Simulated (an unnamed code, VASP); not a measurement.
**Si16O in VASP and in the unnamed code**

```xyz
17
Lattice="0.0000 5.4300 5.4300 5.4300 0.0000 5.4300 5.4300 5.4300 0.0000" Properties=species:S:1:pos:R:3 pbc="T T T"
Si    0.3090   -0.1768    0.0220
Si    1.3466    1.4310    1.3207
Si    2.6852    2.7576   -0.0921
Si    4.0009    4.2402    1.1755
Si    2.6477    0.0230    2.6292
Si    4.0289    1.4986    3.7590
Si    5.3770    2.9139    2.4993
Si    6.7322    4.1111    4.0001
Si    0.0793    2.7389    2.7964
Si    1.6544    3.8495    4.1618
Si    2.7236    5.4279    2.7499
Si    4.0951    6.7989    4.0742
Si    2.9757    2.5249    5.5561
Si    4.1618    4.0933    6.8531
Si    5.4532    5.4545    5.4395
Si    6.7978    6.7927    6.8252
O     5.3325    5.9459    9.4436
```

Alike in both runs: functional LDA; k mesh 2 × 2 × 2; occupations fermi-dirac, width 0.02 eV; collinear spin.

The unnamed code relaxed the structure, and its values are those at the end. VASP's run is a single point on that final structure, the one shown.

|  | VASP | unnamed code |
| --- | --- | --- |
| version | VASP 6.6.1 | unnamed code |
| potentials or method | VASP PAW LDA potentials, release 64 (Si, O) | scalar-relativistic, plane waves, PAW |
| plane-wave cutoff (eV) | 520 | 420 |
| valence electrons in the cell | 70 | 70 |

|  | VASP | unnamed code | unnamed code less VASP |
| --- | --- | --- | --- |
| rms of the force components (eV/Å) | 0.039 | 0.029 | -0.0105 |
| net moment per atom (μB) | 0.00 | 0.00 | 0.000 |

The unnamed code warns that its potentials were made for another functional, while VASP's fit it. LDA's correlation is that of Perdew and Zunger in VASP and of Perdew and Wang (1992) in the unnamed code. The unnamed code's warnings: filled band counts differ across k points, seeded moment not kept.

The k mesh is coarse, so the values compare programs but aren't converged.

Run times:

|  | VASP | unnamed code |
| --- | --- | --- |
| wall time | not given | 125 s |
| run on | 1 core | 1 thread |
| processor | Intel Xeon Platinum 8375C (Ice Lake) | Arm Neoverse V1 |
| launch command | `mpirun -np 1 vasp_std > vasp.out` | `dft run input.yaml --threads 1 --pin off --max-ram 3072MiB --backend cpu --events-out ev --progress --plain --runs-dir out` |

Each time is that of a single run on a host shared with other jobs, which can slow it. The unnamed code's time covers its whole relaxation, of 9 steps. The unnamed code was a development build.
